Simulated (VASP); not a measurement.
A run of VASP 6.6.1 is set up as follows.

INCAR

```
PREC = Accurate ; ENCUT = 500
EDIFF = 1E-6 ; ISMEAR = -1
SIGMA = 0.05 ; LREAL = False
LASPH = True ; NELM = 120
ALGO = Normal ; ISIF = 2
LWAVE = False ; LCHARG = False
GGA = PS ; NBANDS = 22
GGA_COMPAT = False
```

File KPOINTS:

```
regular mesh
0
Gamma
  6 6 6
```

File POSCAR:

```
GaSb3
1.0
    0.0000000000      3.6938394731      3.8052069000
    3.6938394731      0.0000000000      3.8052069000
    3.6938394731      3.6938394731      0.0000000000
Sb Ga
3 1
Direct
    0.5000000000      0.5000000000      0.5000000000
    0.7500000000      0.7500000000      0.7500000000
    0.2500000000      0.2500000000      0.2500000000
    0.0000000000      0.0000000000      0.0000000000
```

Potentials or basis: VASP PAW PBE potentials, release 64 (Sb, Ga_d).

Command:

```console
$ cat potpaw_PBE.64/Sb/POTCAR potpaw_PBE.64/Ga_d/POTCAR > POTCAR
$ mpirun -np 1 vasp_std > vasp.out
```

(1) Predict the pressure.

(2) Predict the band gap on the k mesh.

Results:

(1) -3.4 GPa.

(2) zero (bands 14 and 15 overlap by 3.83 eV).

Caveat: the cell stands under tension; the PAW data sets were made with another functional, which shifts forces and pressure a little; spin-orbit coupling is left out, which moves the levels of the heavy elements.

The PBEsol single point behind this (4 atoms in its input) took 50 s (wall time) on one MPI rank of Intel Xeon 8259CL. The host was shared with other jobs.
